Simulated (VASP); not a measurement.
# Mg8O9 (a cell with a defect) in VASP: single point with r2SCAN

Aim: the single point of Mg8O9 (a cell with a defect) with r2SCAN.

Program: VASP 6.6.1. These are calculated values, not measurements. Logs are shortened: lines on timing, memory, paths and dates and some standing lists are left out, and cuts for length are marked.

## Step 1: The cell of the first run

The cell holds a defect, 17 atoms: a = 5.884 Å, b = 5.884 Å, c = 5.884 Å, α = 60.00°, β = 60.00°, γ = 60.00°.

## Step 2: Single point, r2SCAN, collinear spin

POSCAR reads:

```
Mg8O9
1.0
    0.0000000000      4.1605000000      4.1605000000
    4.1605000000      0.0000000000      4.1605000000
    4.1605000000      4.1605000000      0.0000000000
Mg O
8 9
Direct
   -0.0086425910      0.0210699435     -0.0044642471
   -0.0114843168      0.0229521692      0.4730747506
   -0.0056258863      0.5024354044     -0.0062637904
    0.0044164163      0.5133158274      0.4779275327
    0.4992722029      0.0068780195     -0.0066955895
    0.5119234467      0.0202397548      0.4745998077
    0.5116394664      0.5003771181     -0.0050056484
    0.5163407042      0.4939736810      0.4725228939
    0.2514602812      0.2646760005      0.2317085687
    0.2525105156      0.2604336017      0.7342021392
    0.2518008653      0.7597869246      0.2302803750
    0.2108942435      0.7217001562      0.8621397669
    0.7526141089      0.2602963586      0.2333181108
    0.7522385531      0.2603491167      0.7342121139
    0.7570198293      0.7596522053      0.2309765653
    0.7523010455      0.7608295878      0.7340414614
    0.3047709410      0.8084789088      0.5732932340
```

INCAR.step1 reads:

```
SYSTEM = Mg8O9
PREC     = Accurate       ! precision mode
ENCUT    = 580            ! plane-wave cutoff, eV
ISMEAR   = 0              ! smearing method
SIGMA    = 0.05           ! smearing width, eV
LREAL    = .FALSE.        ! projectors in reciprocal space
LASPH    = .TRUE.         ! aspherical terms in the spheres
NELM     = 200            ! most SCF steps
ISPIN    = 2              ! spin polarisation
MAGMOM   = 0 0 0 0 0 0 0 0 0.37 0 0.37 0.37 0 0 0 0 0.77 ! initial moments
NBANDS   = 53             ! bands
GGA      = PE             ! functional
ALGO     = Normal         ! electronic algorithm
EDIFF    = 1E-5           ! SCF threshold, eV
LWAVE    = .TRUE.         ! write WAVECAR
LCHARG   = .FALSE.        ! write CHGCAR
GGA_COMPAT= .FALSE.
```

INCAR.step2 reads:

```
SYSTEM = Mg8O9
PREC     = Accurate       ! precision mode
ENCUT    = 580            ! plane-wave cutoff, eV
EDIFF    = 1E-6           ! SCF threshold, eV
ISMEAR   = 0              ! smearing method
SIGMA    = 0.05           ! smearing width, eV
LREAL    = .FALSE.        ! projectors in reciprocal space
LASPH    = .TRUE.         ! aspherical terms in the spheres
NELM     = 200            ! most SCF steps
ALGO     = Normal         ! electronic algorithm
ISIF     = 2              ! what is computed and relaxed
LWAVE    = .FALSE.        ! write WAVECAR
LCHARG   = .FALSE.        ! write CHGCAR
ISPIN    = 2              ! spin polarisation
MAGMOM   = 0 0 0 0 0 0 0 0 0.37 0 0.37 0.37 0 0 0 0 0.77 ! initial moments
LORBIT   = 11             ! projections on sites
METAGGA  = R2SCAN         ! meta-GGA
LMIXTAU  = .TRUE.       
NBANDS   = 53             ! bands
ISTART   = 1            
GGA_COMPAT= .FALSE.
```

KPOINTS reads:

```
regular mesh
0
G
  2 2 2
  0 0 0
```

Potentials or basis: VASP PAW PBE potentials, release 64 (Mg, O).

Run with:

```console
$ cat potpaw_PBE.64/Mg/POTCAR potpaw_PBE.64/O/POTCAR > POTCAR
$ cp INCAR.step1 INCAR
$ mpirun -np 1 vasp_std > vasp.out
$ cp INCAR.step2 INCAR
$ mpirun -np 1 vasp_std > vasp.out
```

OUTCAR:

```text
SYSTEM = Mg8O9
   PREC = Accurate
   ENCUT = 580
   EDIFF = 1E-6
   ISMEAR = 0
   LREAL = .FALSE.
   LASPH = .TRUE.
   NELM = 200
   ISIF = 2
   ISPIN = 2
   LORBIT = 11
   METAGGA = R2SCAN
   ISTART = 1

 ion  position               nearest neighbor table
   1  0.991  0.021  0.996-  12 1.87  13 1.98  11 2.06  15 2.07  14 2.08  10 2.08  17 2.71   2 2.81
                             6 2.82   7 2.82   3 2.84   4 2.91   5 2.94   5 2.94   4 2.97   3 3.05
   2  0.989  0.023  0.473-  17 1.85  13 1.98  16 2.08  14 2.08   9 2.10  11 2.11  12 2.59   8 2.77
                             1 2.81   6 2.81   3 2.82   5 2.92   4 2.94   4 2.95   5 2.97   3 3.06
   3  0.994  0.502  0.994-  12 1.88  13 2.01  15 2.06   9 2.06  10 2.09  16 2.09  17 2.65   8 2.82
                             2 2.82   1 2.84   7 2.84   4 2.91   5 2.94   5 2.94   4 2.97   7 3.04
   4  0.004  0.513  0.478-  11 2.05  15 2.06   9 2.06  16 2.10  10 2.10  14 2.10   3 2.91   7 2.91
                             1 2.91   2 2.94   6 2.94   8 2.94   6 2.94   8 2.95   2 2.95   7 2.97
   5  0.499  0.007  0.993-  11 2.06  15 2.06   9 2.07  16 2.10  10 2.10  14 2.11  17 2.79   6 2.91
                             2 2.92   8 2.92   7 2.94   3 2.94   1 2.94   3 2.94   1 2.94   7 2.95
   6  0.512  0.020  0.475-  17 1.86  13 2.00  10 2.08  16 2.08   9 2.10  15 2.10  12 2.55   8 2.79
                             2 2.81   1 2.82   7 2.82   5 2.91   4 2.94   4 2.94   5 2.98   7 3.06
   7  0.512  0.500  0.995-  12 1.87  13 1.99  11 2.06   9 2.07  14 2.09  16 2.09  17 2.69   8 2.80
                             1 2.82   6 2.82   3 2.84   4 2.91   5 2.94   5 2.95   4 2.97   3 3.04
   8  0.516  0.494  0.473-  17 1.84  13 1.97  10 2.07  14 2.07  15 2.11  11 2.11  12 2.61   2 2.77
                             6 2.79   7 2.80   3 2.82   5 2.92   4 2.94   4 2.95   5 2.97   3 3.07
   9  0.251  0.265  0.232-   4 2.06   3 2.06   5 2.07   7 2.07   6 2.10   2 2.10
  10  0.253  0.260  0.734-   8 2.07   6 2.08   1 2.08   3 2.09   4 2.10   5 2.10
  11  0.252  0.760  0.230-   4 2.05   5 2.06   7 2.06   1 2.06   2 2.11   8 2.11
  12  0.211  0.722  0.862-  17 1.39   1 1.87   7 1.87   3 1.88   6 2.55   2 2.59   8 2.61
  13  0.753  0.260  0.233-   8 1.97   2 1.98   1 1.98   7 1.99   6 2.00   3 2.01
  14  0.752  0.260  0.734-   8 2.07   2 2.08   1 2.08   7 2.09   4 2.10   5 2.11
  15  0.757  0.760  0.231-   4 2.06   3 2.06   5 2.06   1 2.07   6 2.10   8 2.11
  16  0.752  0.761  0.734-   2 2.08   6 2.08   7 2.09   3 2.09   4 2.10   5 2.10
  17  0.305  0.808  0.573-  12 1.39   8 1.84   2 1.85   6 1.86   3 2.65   7 2.69   1 2.71   5 2.79

  LATTYP: Found a face centered cubic cell.
 ALAT       =     8.3210000000

  Lattice vectors:

 A1 = (   0.0000000000,   4.1605000000,   4.1605000000)
 A2 = (   4.1605000000,   0.0000000000,   4.1605000000)
 A3 = (   4.1605000000,   4.1605000000,   0.0000000000)

Analysis of symmetry for initial positions (statically):
=====================================================================
 Subroutine PRICEL returns:
 Original cell was already a primitive cell.

 Routine SETGRP: Setting up the symmetry group for a
 face centered cubic supercell.

 Subroutine GETGRP returns: Found  1 space group operations
 (whereof  1 operations were pure point group operations)
 out of a pool of 48 trial point group operations.

The static configuration has the point symmetry C_1 .

Analysis of symmetry for dynamics (positions and initial velocities):
=====================================================================
 Subroutine PRICEL returns:
 Original cell was already a primitive cell.

 Routine SETGRP: Setting up the symmetry group for a
 face centered cubic supercell.

 Subroutine GETGRP returns: Found  1 space group operations
 (whereof  1 operations were pure point group operations)
 out of a pool of 48 trial point group operations.

The dynamic configuration has the point symmetry C_1 .

Analysis of structural, dynamic, and magnetic symmetry:
=====================================================================
 Subroutine PRICEL returns:
 Original cell was already a primitive cell.

 Routine SETGRP: Setting up the symmetry group for a
 face centered cubic supercell.

 Subroutine GETGRP returns: Found  1 space group operations
 (whereof  1 operations were pure point group operations)
 out of a pool of 48 trial point group operations.

The overall configuration has the point symmetry C_1 .

 Subroutine INISYM returns: Found  1 space group operations
 (whereof  1 operations are pure point group operations),
 and found     1 'primitive' translations

----------------------------------------------------------------------------------------

                                     Primitive cell

  volume of cell :     144.0345

  direct lattice vectors                    reciprocal lattice vectors
     0.000000000  4.160500000  4.160500000    -0.120177863  0.120177863  0.120177863
[... 100 lines left out ...]
   LREAL  =      F    real-space projection
   EDIFFG = 0.1E-04   stopping-criterion for IOM
   NSW    =      0    number of steps for IOM
   IBRION =     -1    ionic relax: 0-MD 1-quasi-New 2-CG
   NFREE  =      0    steps in history (QN), initial steepest desc. (CG)
   ISIF   =      2    stress and relaxation
   ISYM   =      2    0-nonsym 1-usesym 2-fastsym
   POTIM  = 0.5000    time-step for ionic-motion
   TEBEG  =    0.0;   TEEND  =   0.0 temperature during run
   PSTRESS=    0.0 pullay stress
   NELECT =      70.0000    total number of electrons
   NUPDOWN=      -1.0000    fix difference up-down
   EMIN   =  10.00;   EMAX   =-10.00  energy-range for DOS
   EFERMI =   0.00;   METHOD = LEGACY
   ISMEAR =     0;   SIGMA  =   0.05  broadening in eV -4-tet -1-fermi 0-gaus
   EFERMI_NEDOS =   21; number of points for ismear=-14 and -15
   IALGO  =     38    algorithm
   IMIX   =      4    mixing-type and parameters
     AMIX     =   0.40;   BMIX     =  1.00
     AMIX_MAG =   1.60;   BMIX_MAG =  1.00
  volume/ion in A,a.u.               =       8.47        57.18
  Fermi-wavevector in a.u.,A,eV,Ry     =   1.287119  2.432302 22.540431  1.656675
  Thomas-Fermi vector in A             =   2.419152
   LORBIT       =     11    0 simple, 1 ext, 2 COOP (PROOUT), +10 PAW based schemes
   METAGGA = R2SCAN    functional components
   LHFCALC =     F    Hartree Fock is set to
   AEXX    =    0.0000 exact exchange contribution
   IVDW    =     0    specifies the selected vdW correction
   LEPSILON=     F    determine dielectric tensor
   LRPA    =     F    only Hartree local field effects (RPA)
 spin polarized calculation
 Gauss-broadening in eV      SIGMA  =   0.05
  energy-cutoff  :      580.00
  volume of cell :      144.03
 maximum number of plane-waves:      4584
 NGX is ok and might be reduce to    48

 number of electron      70.0000003 magnetization       0.0000000

 number of electron      70.0000003 magnetization      -0.0000000

 Free energy of the ion-electron system (eV)
  ---------------------------------------------------
  ext. energy  EPLUGINS =         0.00000000
  ---------------------------------------------------
  free energy    TOTEN  =      -131.09377802 eV

  energy without entropy =     -131.09377802  energy(sigma->0) =     -131.09377802

 E-fermi :   5.2595     XC(G=0): -12.0604

 val. band max:        4.9303705829   @ k =   0.0000   0.0000   0.5000
 cond. band min:       9.5821183790   @ k =   0.0000   0.0000   0.0000
 fundamental gap:      4.6517477961
 Fermi energy:         5.2595492422

 spin component 1

 k-point     1 :       0.0000    0.0000    0.0000
  band No.  band energies     occupation
      1     -19.4241      1.00000
      2     -15.2106      1.00000
      3     -14.1389      1.00000
      4     -13.5830      1.00000
      5     -13.5810      1.00000
      6     -13.3458      1.00000
[... 389 lines left out ...]
     46      16.0119      0.00000
     47      16.2750      0.00000
 Fermi energy:         5.2595492422

 spin component 2

 k-point     1 :       0.0000    0.0000    0.0000
  band No.  band energies     occupation
      1     -19.4241      1.00000
      2     -15.2106      1.00000
      3     -14.1389      1.00000
      4     -13.5830      1.00000
      5     -13.5810      1.00000
      6     -13.3458      1.00000
[... 389 lines left out ...]
     46      16.0119      0.00000
     47      16.2750      0.00000
 [bands above 47 left out]

------------------------ aborting loop because EDIFF is reached ----------------------------------------

  FORCE on cell =-STRESS in cart. coord.  units (eV):
  Direction    XX          YY          ZZ          XY          YZ          ZX
  --------------------------------------------------------------------------------------
  -------------------------------------------------------------------------------------
  Total       22.1447726     21.4657736     20.1257911      3.8798639     -3.9595211     -3.9262123
  in kB      246.3288237    238.7759340    223.8705513     43.1579197    -44.0439910    -43.6734783
  external PRESSURE =     236.3251030 kB  Pullay stress =       0.0000000 kB

 VOLUME and BASIS-vectors are now :
 -----------------------------------------------------------------------------
  energy-cutoff  :      580.00
  volume of cell :      144.03
      direct lattice vectors                 reciprocal lattice vectors
     0.000000000  4.160500000  4.160500000    -0.120177863  0.120177863  0.120177863
     4.160500000  0.000000000  4.160500000     0.120177863 -0.120177863  0.120177863
     4.160500000  4.160500000  0.000000000     0.120177863  0.120177863 -0.120177863

 POSITION                                       TOTAL-FORCE (eV/Angst)
 -----------------------------------------------------------------------------------
      4.22959      8.26647      4.21220        -0.009608     -0.009979      0.009755
      2.06372      6.08095      4.20821        -0.044449     -0.086197      0.022573
      6.22482      8.27153      6.22748        -0.008203     -0.012024      0.000556
      4.12407      2.00679      2.15402        -0.054412     -0.045428      0.044280
      4.16126      6.20987      2.10584        -0.001913      0.004293     -0.010929
      2.05878      4.10443      2.21406        -0.045365     -0.030667      0.075159
[... 9 lines left out ...]
      6.21941      6.18393      6.29538        -0.029659     -0.024983      0.021048
      5.74886      3.65319      4.63168         0.067827      0.021117      0.017792
 -----------------------------------------------------------------------------------
    total drift:                               -0.003971     -0.015571      0.020159

  FREE ENERGIE OF THE ION-ELECTRON SYSTEM (eV)
  ---------------------------------------------------
  free  energy   TOTEN  =      -131.0937780228 eV

  energy  without entropy=     -131.0937780228  energy(sigma->0) =     -131.09377802

 total charge

# of ion       s       p       d       tot
------------------------------------------
    1        0.161   0.218   0.100   0.480
    2        0.162   0.218   0.101   0.480
    3        0.158   0.212   0.097   0.468
    4        0.146   0.188   0.082   0.416
    5        0.145   0.186   0.080   0.412
    6        0.159   0.213   0.098   0.470
[... 9 lines left out ...]
   16        1.541   3.606   0.000   5.147
   17        1.599   3.626   0.000   5.225
--------------------------------------------------
tot         15.253  34.303   0.760  50.316

 magnetization (x)

# of ion       s       p       d       tot
------------------------------------------
    1       -0.000  -0.000  -0.000  -0.000
    2        0.000   0.000   0.000   0.000
    3       -0.000   0.000   0.000  -0.000
    4        0.000  -0.000   0.000   0.000
    5       -0.000  -0.000   0.000  -0.000
    6        0.000   0.000   0.000   0.000
[... 9 lines left out ...]
   16        0.000   0.000   0.000   0.000
   17       -0.000  -0.000   0.000  -0.000
--------------------------------------------------
tot          0.000   0.000   0.000   0.000
```

Wall time 17 min (1 thread of Oxide Virtual Turin-like, shared host); peak memory 0.46 GiB.

What came out:

```yaml
Free_energy: -131.0938 eV
Pressure: 23.6 GPa
Largest_force: 0.712 eV/Å
Band_gap_on_the_k_mesh: 4.65 eV
Net_moment: 0.00 μB per cell
Valence_electrons_inside_the_program's_atomic_spheres: Mg 0.48, 0.47, 0.42, 0.41 (each value once); O 5.17, 5.15, 5.21, 5.23, 5.22 (each value once)
```

Forces on the atoms (eV/Å):
```
Mg  -0.010 -0.010  0.010
Mg  -0.044 -0.086  0.023
Mg  -0.008 -0.012  0.001
Mg  -0.054 -0.045  0.044
Mg  -0.002  0.004 -0.011
Mg  -0.045 -0.031  0.075
Mg  -0.008  0.005  0.012
Mg  -0.078 -0.044  0.037
O   -0.028 -0.051  0.048
O   -0.030 -0.022  0.026
O   -0.039 -0.040  0.018
O    0.412  0.418 -0.403
O   -0.037 -0.031  0.029
O   -0.030 -0.030  0.018
O   -0.037 -0.021  0.035
O   -0.030 -0.025  0.021
O    0.068  0.021  0.018
```

Levels at points of the mesh, in eV from the valence-band top:
Spin up:
```csv
k point,band 31,band 32,band 33,band 34,band 35,band 36,band 37,band 38,band 39,band 40
"(0.00, 0.00, 0.00)",-1.70,-1.66,-1.54,-1.35,-1.31,4.65,6.79,7.18,7.45,7.46
"(0.50, 0.00, 0.00)",-1.97,-1.82,-1.64,-1.46,-0.39,6.49,6.69,7.32,9.03,9.05
"(0.00, 0.50, 0.00)",-1.98,-1.82,-1.63,-1.43,-0.41,6.52,6.69,7.33,9.03,9.04
"(0.00, 0.00, 0.50)",-2.00,-1.82,-1.81,-0.16,0.00,5.42,6.57,7.16,8.96,9.10
"(0.50, 0.50, 0.50)",-1.96,-1.83,-1.66,-1.49,-0.37,6.42,6.70,7.30,9.02,9.04
"(0.50, 0.50, 0.00)",-2.21,-2.19,-1.93,-0.70,-0.13,6.11,7.97,8.01,9.10,9.33
"(0.00, 0.50, 0.50)",-2.19,-2.15,-1.91,-0.86,-0.01,5.99,7.96,8.00,9.12,9.36
"(0.50, 0.00, 0.50)",-2.20,-2.17,-1.92,-0.81,-0.05,6.03,7.97,8.00,9.11,9.35
```
Spin down:
| k point | band 32 | band 33 | band 34 | band 35 | band 36 | band 37 | band 38 | band 39 |
| --- | --- | --- | --- | --- | --- | --- | --- | --- |
| (0.00, 0.00, 0.00) | -1.66 | -1.54 | -1.35 | -1.31 | 4.65 | 6.79 | 7.18 | 7.45 |
| (0.50, 0.00, 0.00) | -1.82 | -1.64 | -1.46 | -0.39 | 6.49 | 6.69 | 7.32 | 9.03 |
| (0.00, 0.50, 0.00) | -1.82 | -1.63 | -1.43 | -0.41 | 6.52 | 6.69 | 7.33 | 9.03 |
| (0.00, 0.00, 0.50) | -1.82 | -1.81 | -0.16 | 0.00 | 5.42 | 6.57 | 7.16 | 8.96 |
| (0.50, 0.50, 0.50) | -1.83 | -1.66 | -1.49 | -0.37 | 6.42 | 6.70 | 7.30 | 9.02 |
| (0.50, 0.50, 0.00) | -2.19 | -1.93 | -0.70 | -0.13 | 6.11 | 7.97 | 8.01 | 9.10 |
| (0.00, 0.50, 0.50) | -2.15 | -1.91 | -0.86 | -0.01 | 5.99 | 7.96 | 8.00 | 9.12 |
| (0.50, 0.00, 0.50) | -2.17 | -1.92 | -0.81 | -0.05 | 6.03 | 7.97 | 8.00 | 9.11 |

Caveat: the k points lie up to 0.65 Å⁻¹ apart; the PAW data sets were made with another functional, which shifts forces and pressure a little.
